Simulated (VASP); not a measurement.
# Ir in VASP: single point with PBE

Aim: the single point of Ir with PBE.

All numbers are computed with VASP 6.6.1; they aren't measurements. Logs are shortened: lines on timing, memory, paths and dates and some standing lists are left out, and cuts for length are marked.

## Step 1: The cell of the first run

The cell holds a slab with vacuum, 4 atoms: a = 2.720 Å, b = 2.720 Å, c = 27.554 Å, α = 90.00°, β = 90.00°, γ = 120.00°.

## Step 2: Single point, PBE

INCAR reads:

```
SYSTEM = Ir
ALGO = Normal
DIPOL = 0.5 0.5 0.652
EDIFF = 1E-6
ENCUT = 400
GGA = PE
GGA_COMPAT = .FALSE.
IDIPOL = 3
ISIF = 2
ISMEAR = 1
LASPH = .TRUE.
LCHARG = .FALSE.
LDIPOL = .TRUE.
LREAL = .FALSE.
LWAVE = .FALSE.
NBANDS = 26
NELM = 120
NELMDL = -8
PREC = Accurate
SIGMA = 0.1
```

KPOINTS reads:

```
k-points
0
G
  15 15 1
  0 0 0
```

POSCAR reads:

```
Ir
1.0
    2.7197522748      0.0000000000      0.0000000000
   -1.3598761374      2.3553745620      0.0000000000
    0.0000000000      0.0000000000     27.5536407049
Ir
4
Direct
    0.0000000000      1.0000000000      0.5299865707
    0.6666666667      0.3333333333      0.6119556887
    0.3333333333      0.6666666667      0.6926154455
    0.0000000000      1.0000000000      0.7723034147
```

Potentials or basis: VASP PAW PBE potentials, release 64 (Ir).

The run is started by

```console
cat potpaw_PBE.64/Ir/POTCAR > POTCAR
mpirun -np 1 vasp_std > vasp.out
```

OUTCAR:

```text
SYSTEM = Ir
   EDIFF = 1E-6
   ENCUT = 400
   GGA = PE
   ISIF = 2
   ISMEAR = 1
   LASPH = .TRUE.
   LREAL = .FALSE.
   NELM = 120
   NELMDL = -8
   PREC = Accurate

 ion  position               nearest neighbor table
   1  0.000  0.000  0.530-   2 2.75   2 2.75   2 2.75
   2  0.667  0.333  0.612-   3 2.72   3 2.72   3 2.72   1 2.75   1 2.75   1 2.75
   3  0.333  0.667  0.693-   4 2.70   4 2.70   4 2.70   2 2.72   2 2.72   2 2.72
   4  0.000  0.000  0.772-   3 2.70   3 2.70   3 2.70

  LATTYP: Found a hexagonal cell.
 ALAT       =     2.7197522748
 C/A-ratio  =    10.1309376447

  Lattice vectors:

 A1 = (   2.7197522748,   0.0000000000,   0.0000000000)
 A2 = (  -1.3598761374,   2.3553745620,   0.0000000000)
 A3 = (   0.0000000000,   0.0000000000,  27.5536407049)

Analysis of symmetry for initial positions (statically):
=====================================================================
 Subroutine PRICEL returns:
 Original cell was already a primitive cell.

 Routine SETGRP: Setting up the symmetry group for a
 hexagonal supercell.

 Subroutine GETGRP returns: Found  6 space group operations
 (whereof  6 operations were pure point group operations)
 out of a pool of 24 trial point group operations.

The static configuration has the point symmetry C_3v.

Analysis of symmetry for dynamics (positions and initial velocities):
=====================================================================
 Subroutine PRICEL returns:
 Original cell was already a primitive cell.

 Routine SETGRP: Setting up the symmetry group for a
 hexagonal supercell.

 Subroutine GETGRP returns: Found  6 space group operations
 (whereof  6 operations were pure point group operations)
 out of a pool of 24 trial point group operations.

The dynamic configuration has the point symmetry C_3v.

 Subroutine INISYM returns: Found  6 space group operations
 (whereof  6 operations are pure point group operations),
 and found     1 'primitive' translations

----------------------------------------------------------------------------------------

                                     Primitive cell

  volume of cell :     176.5096

  direct lattice vectors                    reciprocal lattice vectors
     2.719752275  0.000000000  0.000000000     0.367680545  0.212280462  0.000000000
    -1.359876137  2.355374562  0.000000000     0.000000000  0.424560924  0.000000000
[... 96 lines left out ...]
   ISYM   =      2    0-nonsym 1-usesym 2-fastsym
   POTIM  = 0.5000    time-step for ionic-motion
   TEBEG  =    0.0;   TEEND  =   0.0 temperature during run
   PSTRESS=    0.0 pullay stress
   NELECT =      36.0000    total number of electrons
   NUPDOWN=      -1.0000    fix difference up-down
   EMIN   =  10.00;   EMAX   =-10.00  energy-range for DOS
   EFERMI =   0.00;   METHOD = LEGACY
   ISMEAR =     1;   SIGMA  =   0.10  broadening in eV -4-tet -1-fermi 0-gaus
   EFERMI_NEDOS =   21; number of points for ismear=-14 and -15
   IALGO  =     38    algorithm
   IMIX   =      4    mixing-type and parameters
     AMIX     =   0.40;   BMIX     =  1.00
     AMIX_MAG =   1.60;   BMIX_MAG =  1.00
  volume/ion in A,a.u.               =      44.13       297.79
  Fermi-wavevector in a.u.,A,eV,Ry     =   0.963651  1.821035 12.634674  0.928622
  Thomas-Fermi vector in A             =   2.093214
   LORBIT       =      0    0 simple, 1 ext, 2 COOP (PROOUT), +10 PAW based schemes
   GGA     = PE    functional components
   LHFCALC =     F    Hartree Fock is set to
   AEXX    =    0.0000 exact exchange contribution
   IVDW    =     0    specifies the selected vdW correction
   LEPSILON=     F    determine dielectric tensor
   LRPA    =     F    only Hartree local field effects (RPA)
 non-spin polarized calculation
 Methfessel and Paxton  Order N= 1 SIGMA  =   0.10
  energy-cutoff  :      400.00
  volume of cell :      176.51
 maximum number of plane-waves:      3287
 NGX is ok and might be reduce to    18

 dipolmoment           0.000000      0.000000      0.016238 electrons x Angstroem

 number of electron      35.9999996 magnetization

 dipolmoment           0.000000      0.000000     -0.001244 electrons x Angstroem

 Free energy of the ion-electron system (eV)
  ---------------------------------------------------
  ext. energy  EPLUGINS =         0.00000000
  ---------------------------------------------------
  free energy    TOTEN  =       -33.60332827 eV

  energy without entropy =      -33.60329469  energy(sigma->0) =      -33.60331707

 E-fermi :  -0.4222     XC(G=0):  -5.2292

 val. band max:       -0.4328977667   @ k =   0.4667   0.0000   0.0000
 cond. band min:      -0.3905349373   @ k =   0.2667   0.0667   0.0000
 fundamental gap:      0.0423628294
 Fermi energy:        -0.4222132576

 k-point     1 :       0.0000    0.0000    0.0000
  band No.  band energies     occupation
      1     -10.8700      2.00000
      2      -9.3986      2.00000
      3      -8.2274      2.00000
      4      -8.1266      2.00000
      5      -4.4404      2.00000
      6      -4.2940      2.00000
[... 685 lines left out ...]
     25       6.5675      0.00000
     26       6.6253      0.00000

 [... further k-points ...]

------------------------ aborting loop because EDIFF is reached ----------------------------------------

 vacuum level on the upper side and lower side of the slab       (xc-potential included)        -0.210        -0.175

  FORCE on cell =-STRESS in cart. coord.  units (eV):
  Direction    XX          YY          ZZ          XY          YZ          ZX
  --------------------------------------------------------------------------------------
  -------------------------------------------------------------------------------------
  Total       -2.2758908     -2.2758908     -1.3582326      0.0000000      0.0000000      0.0000000
  in kB      -20.6582569    -20.6582569    -12.3286751      0.0000000      0.0000000      0.0000000
  external PRESSURE =     -17.8817296 kB  Pullay stress =       0.0000000 kB

 VOLUME and BASIS-vectors are now :
 -----------------------------------------------------------------------------
  energy-cutoff  :      400.00
  volume of cell :      176.51
      direct lattice vectors                 reciprocal lattice vectors
     2.719752275  0.000000000  0.000000000     0.367680545  0.212280462  0.000000000
    -1.359876137  2.355374562  0.000000000     0.000000000  0.424560924  0.000000000
     0.000000000  0.000000000 27.553640705     0.000000000  0.000000000  0.036292845

 POSITION                                       TOTAL-FORCE (eV/Angst)
 -----------------------------------------------------------------------------------
      0.00000      0.00000     14.60306        -0.000000      0.000000      0.528631
      1.35988      0.78512     16.86161        -0.000000      0.000000     -0.398154
     -0.00000      1.57025     19.08408         0.000000      0.000000     -0.189417
      0.00000      0.00000     21.27977        -0.000000     -0.000000      0.058940
 -----------------------------------------------------------------------------------
    total drift:                                0.000000      0.000000      0.000446

  FREE ENERGIE OF THE ION-ELECTRON SYSTEM (eV)
  ---------------------------------------------------
  free  energy   TOTEN  =       -33.6033282682 eV

  energy  without entropy=      -33.6032946873  energy(sigma->0) =      -33.60331707

 vacuum level on the upper side and lower side of the slab         4.882         4.927
```

stdout:

```text
POSCAR found type information on POSCAR Ir
 POSCAR found :  1 types and       4 ions
 scaLAPACK will be used
 LDA part: xc-table for (Slater+PW92), standard interpolation
 POSCAR, INCAR and KPOINTS ok, starting setup
 FFT: planning ... GRIDC
 FFT: planning ... GRID_SOFT
 FFT: planning ... GRID
 WAVECAR not read
 entering main loop
```

Run time: 7 min. Hardware: 1 thread of Intel Xeon 8481C, shared host; peak memory 0.26 GiB.

Results:

```
Free energy            : -33.6033 eV
Largest force          : 0.529 eV/Å
Band gap on the k mesh : zero (bands 18 and 19 overlap by 2.16 eV)
```

Forces on the atoms (eV/Å):
```
Ir   0.000  0.000  0.529
Ir   0.000  0.000 -0.398
Ir   0.000  0.000 -0.189
Ir   0.000  0.000  0.059
```

Caveat: spin-orbit coupling is left out, which moves the levels of the heavy elements.

The gap in the log of VASP goes by the Fermi energy; the results here count the filled bands.